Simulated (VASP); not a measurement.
# In3Se (P4/mmm) in VASP: further runs

Runs on In3Se. Level: PBEsol+D3(BJ). Tasks: single point.

Everything below comes from runs of VASP 6.6.1. Logs are shortened: lines on timing, memory, paths and dates and some standing lists are left out, and cuts for length are marked.

## (1) The cell of the first run

It takes space group P4/mmm (No. 123, tetragonal). The conventional cell has a = 4.585 Å, b = 4.585 Å, c = 4.869 Å, α = 90.00°, β = 90.00°, γ = 90.00°. Within 4.3 Å of In (site symmetry mmm) lie 8 In at 3.24 to 3.34 Å and 4 Se at 3.34 Å. In (site symmetry 4/mmm) has 4 Se at 3.24 Å and 8 In at 3.34 Å within 4.3 Å. Se (site symmetry 4/mmm) has 12 In at 3.24 to 3.34 Å within 4.3 Å.

## (2) Single point, PBEsol+D3(BJ) (25.59 Å³/atom)

Contents of INCAR:

```
ALGO = Normal ; EDIFF = 1E-6
ENCUT = 520 ; GGA = PS
ISIF = 2 ; ISMEAR = 0
IVDW = 12 ; LASPH = T
LCHARG = F ; LREAL = F
LWAVE = F ; NBANDS = 30
NELM = 60 ; PREC = Accurate
SIGMA = 0.15
```

Contents of KPOINTS:

```
k-points
0
Gamma
  10 10 10
```

Contents of POSCAR:

```
In3Se
1.0
    4.5847776805      0.0000000000      0.0000000000
    0.0000000000      4.5847776805      0.0000000000
    0.0000000000      0.0000000000      4.8690338967
In Se
3 1
Direct
    0.0000000000      0.5000000000      0.5000000000
    0.5000000000      0.0000000000      0.5000000000
    0.5000000000      0.5000000000      0.0000000000
    0.0000000000      0.0000000000      0.0000000000
```

Potentials or basis: VASP PAW PBE potentials, release 64 (In_d, Se).

The run is started by

```bash
> cat potpaw_PBE.64/In_d/POTCAR potpaw_PBE.64/Se/POTCAR > POTCAR
> mpirun -np 1 vasp_std > vasp.out
```

OUTCAR:

```text
EDIFF = 1E-6
   ENCUT = 520
   GGA = PS
   ISIF = 2
   ISMEAR = 0
   IVDW = 12
   LASPH = T
   LREAL = F
   NELM = 60
   PREC = Accurate
 IVDW          = 12

 ion  position               nearest neighbor table
   1  0.000  0.500  0.500-   2 3.24   2 3.24   2 3.24   2 3.24   4 3.34   3 3.34   4 3.34   4 3.34
                             4 3.34   3 3.34   3 3.34   3 3.34
   2  0.500  0.000  0.500-   1 3.24   1 3.24   1 3.24   1 3.24   4 3.34   3 3.34   3 3.34   3 3.34
                             4 3.34   4 3.34   4 3.34   3 3.34
   3  0.500  0.500  0.000-   4 3.24   4 3.24   4 3.24   4 3.24   2 3.34   2 3.34   2 3.34   2 3.34
                             1 3.34   1 3.34   1 3.34   1 3.34
   4  0.000  0.000  0.000-   3 3.24   3 3.24   3 3.24   3 3.24   2 3.34   1 3.34   2 3.34   1 3.34
                             2 3.34   1 3.34   2 3.34   1 3.34

  LATTYP: Found a simple tetragonal cell.
 ALAT       =     4.5847776805
 C/A-ratio  =     1.0620000000

  Lattice vectors:

 A1 = (   4.5847776805,   0.0000000000,   0.0000000000)
 A2 = (   0.0000000000,   4.5847776805,   0.0000000000)
 A3 = (   0.0000000000,   0.0000000000,   4.8690338967)

Analysis of symmetry for initial positions (statically):
=====================================================================
 Subroutine PRICEL returns:
 Original cell was already a primitive cell.

 Routine SETGRP: Setting up the symmetry group for a
 simple tetragonal supercell.

 Subroutine GETGRP returns: Found 16 space group operations
 (whereof 16 operations were pure point group operations)
 out of a pool of 16 trial point group operations.

The static configuration has the point symmetry D_4h.

Analysis of symmetry for dynamics (positions and initial velocities):
=====================================================================
 Subroutine PRICEL returns:
 Original cell was already a primitive cell.

 Routine SETGRP: Setting up the symmetry group for a
 simple tetragonal supercell.

 Subroutine GETGRP returns: Found 16 space group operations
 (whereof 16 operations were pure point group operations)
 out of a pool of 16 trial point group operations.

The dynamic configuration has the point symmetry D_4h.

 Subroutine INISYM returns: Found 16 space group operations
 (whereof 16 operations are pure point group operations),
 and found     1 'primitive' translations
[... 96 lines left out ...]
   LASPH  =      T    aspherical Exc in radial PAW
   ENCUT  =  520.0 eV  38.22 Ry    6.18 a.u.   8.52  8.52  9.05*2*pi/ulx,y,z
   NELM   =     60;   NELMIN=  2; NELMDL= -5     # of ELM steps
   EDIFF  = 0.1E-05   stopping-criterion for ELM
   LREAL  =      F    real-space projection
   EDIFFG = 0.1E-04   stopping-criterion for IOM
   NSW    =      0    number of steps for IOM
   IBRION =     -1    ionic relax: 0-MD 1-quasi-New 2-CG
   NFREE  =      0    steps in history (QN), initial steepest desc. (CG)
   ISIF   =      2    stress and relaxation
   ISYM   =      2    0-nonsym 1-usesym 2-fastsym
   POTIM  = 0.5000    time-step for ionic-motion
   TEBEG  =    0.0;   TEEND  =   0.0 temperature during run
   PSTRESS=    0.0 pullay stress
   NELECT =      45.0000    total number of electrons
   NUPDOWN=      -1.0000    fix difference up-down
   EMIN   =  10.00;   EMAX   =-10.00  energy-range for DOS
   EFERMI =   0.00;   METHOD = LEGACY
   ISMEAR =     0;   SIGMA  =   0.15  broadening in eV -4-tet -1-fermi 0-gaus
   EFERMI_NEDOS =   21; number of points for ismear=-14 and -15
   IALGO  =     38    algorithm
   IMIX   =      4    mixing-type and parameters
     AMIX     =   0.40;   BMIX     =  1.00
     AMIX_MAG =   1.60;   BMIX_MAG =  1.00
  volume/ion in A,a.u.               =      25.59       172.67
  Fermi-wavevector in a.u.,A,eV,Ry     =   1.244856  2.352437 21.084502  1.549667
  Thomas-Fermi vector in A             =   2.379104
   LORBIT       =      0    0 simple, 1 ext, 2 COOP (PROOUT), +10 PAW based schemes
   GGA     = PS    functional components
   LHFCALC =     F    Hartree Fock is set to
   AEXX    =    0.0000 exact exchange contribution
   IVDW    =    12    specifies the selected vdW correction
   LEPSILON=     F    determine dielectric tensor
   LRPA    =     F    only Hartree local field effects (RPA)
 non-spin polarized calculation
 Gauss-broadening in eV      SIGMA  =   0.15
  energy-cutoff  :      520.00
  volume of cell :      102.35
 maximum number of plane-waves:      2775
 NGX is ok and might be reduce to    36

 number of electron      44.9999986 magnetization

 Free energy of the ion-electron system (eV)
  ---------------------------------------------------
  ext. energy  EPLUGINS =         0.00000000
  ---------------------------------------------------
  free energy    TOTEN  =       -13.24803529 eV

  energy without entropy =      -13.23226430  energy(sigma->0) =      -13.24014979

 E-fermi :   6.6008     XC(G=0): -10.2717

 val. band max:        6.5962751723   @ k =   0.4000   0.2000   0.2000
 cond. band min:       6.6121515612   @ k =   0.0000   0.0000   0.4000
 fundamental gap:      0.0158763889
 Fermi energy:         6.6007929794

 k-point     1 :       0.0000    0.0000    0.0000
  band No.  band energies     occupation
      1      -8.1790      2.00000
      2      -8.1605      2.00000
      3      -8.1060      2.00000
      4      -8.1060      2.00000
      5      -8.0213      2.00000
      6      -7.9471      2.00000
[... 781 lines left out ...]
     29      13.1756      0.00000
     30      13.6385      0.00000

 [... further k-points ...]

------------------------ aborting loop because EDIFF is reached ----------------------------------------

 Edisp (eV)   -1.39315

 E8    (eV) :    -0.9804

  FORCE on cell =-STRESS in cart. coord.  units (eV):
  Direction    XX          YY          ZZ          XY          YZ          ZX
  --------------------------------------------------------------------------------------
  -------------------------------------------------------------------------------------
  Total      -1.51639    -1.51639    -1.85941     0.00000     0.00000     0.00000
  in kB     -23.73792   -23.73792   -29.10753     0.00000     0.00000     0.00000
  external pressure =      -25.53 kB  Pullay stress =        0.00 kB

 VOLUME and BASIS-vectors are now :
 -----------------------------------------------------------------------------
  energy-cutoff  :      520.00
  volume of cell :      102.35
      direct lattice vectors                 reciprocal lattice vectors
     4.584777681  0.000000000  0.000000000     0.218113084  0.000000000  0.000000000
     0.000000000  4.584777681  0.000000000     0.000000000  0.218113084  0.000000000
     0.000000000  0.000000000  4.869033897     0.000000000  0.000000000  0.205379552

 POSITION                                       TOTAL-FORCE (eV/Angst)
 -----------------------------------------------------------------------------------
      0.00000      2.29239      2.43452         0.000000      0.000000      0.000000
      2.29239      0.00000      2.43452         0.000000      0.000000      0.000000
      2.29239      2.29239      0.00000         0.000000      0.000000      0.000000
      0.00000      0.00000      0.00000         0.000000      0.000000      0.000000
 -----------------------------------------------------------------------------------
    total drift:                                0.000000      0.000000      0.000000

  FREE ENERGIE OF THE ION-ELECTRON SYSTEM (eV)
  ---------------------------------------------------
  free  energy   TOTEN  =       -14.6411817572 eV

  energy  without entropy=      -14.6254107676  energy(sigma->0) =      -14.63329626
```

Run time: 3.2 min. Hardware: 1 thread of Intel Xeon Platinum 8488C (Sapphire Rapids), shared host; peak memory 0.44 GiB.

What came out:

```
Free energy                : -14.6412 eV
Pressure                   : -2.6 GPa
Band gap on the k mesh     : zero (an odd number of electrons rules out a gap without spin polarisation)
Dispersion energy per atom : -0.348 eV
```

Caveat: the PAW data sets were made with another functional, which shifts forces and pressure a little; spin-orbit coupling is left out, which moves the levels of the heavy elements.

## (3) Single point, PBEsol+D3(BJ) (25.59 Å³/atom)

Contents of INCAR:

```
ALGO = Normal
EDIFF = 1E-6
ENCUT = 520
GGA = PS
ISIF = 2
ISMEAR = 0
IVDW = 12
LASPH = True
LCHARG = True
LELF = True
LREAL = False
LVHAR = True
LWAVE = False
NBANDS = 30
NELM = 80
PREC = Accurate
SIGMA = 0.15
```

KPOINTS is that of step 2.

Contents of POSCAR:

```
In3Se
1.0
    4.7724087893      0.0000000000      0.0000000000
    0.0000000000      4.7724087893      0.0000000000
    0.0000000000      0.0000000000      4.4937001160
In Se
3 1
Direct
    0.0000000000      0.5000000000      0.5000000000
    0.5000000000      0.0000000000      0.5000000000
    0.5000000000      0.5000000000      0.0000000000
    0.0000000000      0.0000000000      0.0000000000
```

Potentials or basis: VASP PAW PBE potentials, release 64 (In_d, Se).

The run is started by

```bash
> cat potpaw_PBE.64/In_d/POTCAR potpaw_PBE.64/Se/POTCAR > POTCAR
> mpirun -np 1 vasp_std > vasp.out
```

OUTCAR:

```text
EDIFF = 1E-6
   ENCUT = 520
   GGA = PS
   ISIF = 2
   ISMEAR = 0
   IVDW = 12
   LASPH = True
   LREAL = False
   NELM = 80
   PREC = Accurate
 IVDW          = 12

 ion  position               nearest neighbor table
   1  0.000  0.500  0.500-   3 3.28   4 3.28   3 3.28   4 3.28   4 3.28   4 3.28   3 3.28   3 3.28
                             2 3.37   2 3.37   2 3.37   2 3.37
   2  0.500  0.000  0.500-   3 3.28   4 3.28   3 3.28   4 3.28   3 3.28   3 3.28   4 3.28   4 3.28
                             1 3.37   1 3.37   1 3.37   1 3.37
   3  0.500  0.500  0.000-   1 3.28   2 3.28   1 3.28   2 3.28   2 3.28   2 3.28   1 3.28   1 3.28
                             4 3.37   4 3.37   4 3.37   4 3.37
   4  0.000  0.000  0.000-   1 3.28   2 3.28   1 3.28   2 3.28   1 3.28   1 3.28   2 3.28   2 3.28
                             3 3.37   3 3.37   3 3.37   3 3.37

  LATTYP: Found a simple tetragonal cell.
 ALAT       =     4.7724087893
 C/A-ratio  =     0.9416000000

  Lattice vectors:

 A1 = (   4.7724087893,   0.0000000000,   0.0000000000)
 A2 = (   0.0000000000,   4.7724087893,   0.0000000000)
 A3 = (   0.0000000000,   0.0000000000,   4.4937001160)

Analysis of symmetry for initial positions (statically):
=====================================================================
 Subroutine PRICEL returns:
 Original cell was already a primitive cell.

 Routine SETGRP: Setting up the symmetry group for a
 simple tetragonal supercell.

 Subroutine GETGRP returns: Found 16 space group operations
 (whereof 16 operations were pure point group operations)
 out of a pool of 16 trial point group operations.

The static configuration has the point symmetry D_4h.

Analysis of symmetry for dynamics (positions and initial velocities):
=====================================================================
 Subroutine PRICEL returns:
 Original cell was already a primitive cell.

 Routine SETGRP: Setting up the symmetry group for a
 simple tetragonal supercell.
[... 128 lines left out ...]
     AMIX     =   0.40;   BMIX     =  1.00
     AMIX_MAG =   1.60;   BMIX_MAG =  1.00
  volume/ion in A,a.u.               =      25.59       172.67
  Fermi-wavevector in a.u.,A,eV,Ry     =   1.244856  2.352437 21.084502  1.549667
  Thomas-Fermi vector in A             =   2.379104
   LORBIT       =      0    0 simple, 1 ext, 2 COOP (PROOUT), +10 PAW based schemes
   GGA     = PS    functional components
   LHFCALC =     F    Hartree Fock is set to
   AEXX    =    0.0000 exact exchange contribution
   IVDW    =    12    specifies the selected vdW correction
   LEPSILON=     F    determine dielectric tensor
   LRPA    =     F    only Hartree local field effects (RPA)
 non-spin polarized calculation
 Gauss-broadening in eV      SIGMA  =   0.15
  energy-cutoff  :      520.00
  volume of cell :      102.35
 maximum number of plane-waves:      2800
 NGX is ok and might be reduce to    36

 number of electron      45.0000030 magnetization

 Free energy of the ion-electron system (eV)
  ---------------------------------------------------
  ext. energy  EPLUGINS =         0.00000000
  ---------------------------------------------------
  free energy    TOTEN  =       -13.25067655 eV

  energy without entropy =      -13.23509194  energy(sigma->0) =      -13.24288425

 E-fermi :   6.5910     XC(G=0): -10.2720

 val. band max:        6.5894181416   @ k =   0.3000   0.2000   0.1000
 cond. band min:       6.6159189522   @ k =   0.0000   0.0000   0.4000
 fundamental gap:      0.0265008106
 Fermi energy:         6.5909938407

 k-point     1 :       0.0000    0.0000    0.0000
  band No.  band energies     occupation
      1      -8.1601      2.00000
      2      -8.1472      2.00000
      3      -8.1472      2.00000
      4      -8.0956      2.00000
      5      -8.0119      2.00000
      6      -7.9562      2.00000
[... 781 lines left out ...]
     29      13.1188      0.00000
     30      13.6587      0.00000

 [... further k-points ...]

------------------------ aborting loop because EDIFF is reached ----------------------------------------

 Edisp (eV)   -1.39317

 E8    (eV) :    -0.9804

  FORCE on cell =-STRESS in cart. coord.  units (eV):
  Direction    XX          YY          ZZ          XY          YZ          ZX
  --------------------------------------------------------------------------------------
  -------------------------------------------------------------------------------------
  Total      -1.69059    -1.69059    -1.53023     0.00000    -0.00000     0.00000
  in kB     -26.46492   -26.46492   -23.95454     0.00000    -0.00000     0.00000
  external pressure =      -25.63 kB  Pullay stress =        0.00 kB

 VOLUME and BASIS-vectors are now :
 -----------------------------------------------------------------------------
  energy-cutoff  :      520.00
  volume of cell :      102.35
      direct lattice vectors                 reciprocal lattice vectors
     4.772408789  0.000000000  0.000000000     0.209537792  0.000000000  0.000000000
     0.000000000  4.772408789  0.000000000     0.000000000  0.209537792  0.000000000
     0.000000000  0.000000000  4.493700116     0.000000000  0.000000000  0.222533764

 POSITION                                       TOTAL-FORCE (eV/Angst)
 -----------------------------------------------------------------------------------
      0.00000      2.38620      2.24685         0.000000      0.000000      0.000000
      2.38620      0.00000      2.24685         0.000000      0.000000      0.000000
      2.38620      2.38620      0.00000         0.000000      0.000000      0.000000
      0.00000      0.00000      0.00000         0.000000      0.000000      0.000000
 -----------------------------------------------------------------------------------
    total drift:                                0.000000      0.000000      0.000000

  FREE ENERGIE OF THE ION-ELECTRON SYSTEM (eV)
  ---------------------------------------------------
  free  energy   TOTEN  =       -14.6438442744 eV

  energy  without entropy=      -14.6282596632  energy(sigma->0) =      -14.63605197
```

Wall time 3.6 min (1 thread of Intel Xeon Platinum 8488C (Sapphire Rapids), shared host); peak memory 0.44 GiB.

Results:

| Property | Result |
| --- | --- |
| Free energy | -14.6438 eV |
| Pressure | -2.6 GPa |
| Band gap on the k mesh | zero (an odd number of electrons rules out a gap without spin polarisation) |
| Dispersion energy per atom | -0.348 eV |

Caveat: the PAW data sets were made with another functional, which shifts forces and pressure a little; spin-orbit coupling is left out, which moves the levels of the heavy elements.

## (4) Single point, PBEsol+D3(BJ) (25.59 Å³/atom)

Contents of INCAR:

```
PREC = Accurate
ENCUT = 520
EDIFF = 1E-7
ISMEAR = 0
SIGMA = 0.15
LREAL = F
LASPH = T
NELM = 100
ALGO = Fast
ISIF = 2
LWAVE = F
LCHARG = T
GGA = PS
IVDW = 12
LELF = T
LVHAR = T
NBANDS = 30
```

Contents of KPOINTS:

```
Automatic mesh
0
Gamma
  10 10 10
```

Contents of POSCAR:

```
In3Se
1.0
    4.5542494540      0.0000000000      0.0000000000
    0.0000000000      4.5542494540      0.0000000000
    0.0000000000      0.0000000000      4.9345292834
In Se
3 1
Direct
    0.0000000000      0.5000000000      0.5000000000
    0.5000000000      0.0000000000      0.5000000000
    0.5000000000      0.5000000000      0.0000000000
    0.0000000000      0.0000000000      0.0000000000
```

The run is started by

```bash
> cat potpaw_PBE.64/In_d/POTCAR potpaw_PBE.64/Se/POTCAR > POTCAR
> mpirun -np 1 vasp_std > vasp.out
```

It took 7.9 min on 1 thread of Oxide Virtual Turin-like, shared host; peak memory 0.43 GiB.

It converged, with:

| Item | Value |
| --- | --- |
| Free energy | -14.6349 eV |
| Pressure | -2.5 GPa |
| Band gap on the k mesh | zero (an odd number of electrons rules out a gap without spin polarisation) |
| Dispersion energy per atom | -0.348 eV |

Stress tensor (GPa, compression positive):
```
-2.21  0.00  0.00
 0.00 -2.21  0.00
 0.00  0.00 -3.14
```

Levels at points of the mesh, in eV from the Fermi level:
```
           k point  band 19  band 20  band 21  band 22  band 23  band 24  band 25  band 26
(0.00, 0.00, 0.00)    -3.37    -3.37    -2.50    -1.59     1.11     1.21     1.21     4.31
(0.50, 0.00, 0.00)    -2.83    -2.41    -1.98    -0.68    -0.58     0.24     1.19     3.81
(0.50, 0.50, 0.00)    -5.73    -2.20    -1.38    -1.02    -1.02     0.86     1.45     1.45
(0.00, 0.00, 0.50)    -2.65    -2.65    -1.05    -0.97    -0.14    -0.14     1.63     3.60
(0.50, 0.00, 0.50)    -6.05    -2.00    -0.73    -0.50    -0.19     1.97     1.99     2.01
(0.50, 0.50, 0.50)    -4.47    -4.36    -4.36    -4.34    -3.46     2.57     3.59     3.59
```

Caveat: the PAW data sets were made with another functional, which shifts forces and pressure a little; spin-orbit coupling is left out, which moves the levels of the heavy elements.

(Part 1 of 2 ends here.)

The gap in the log of VASP goes by the Fermi energy; the results here count the filled bands.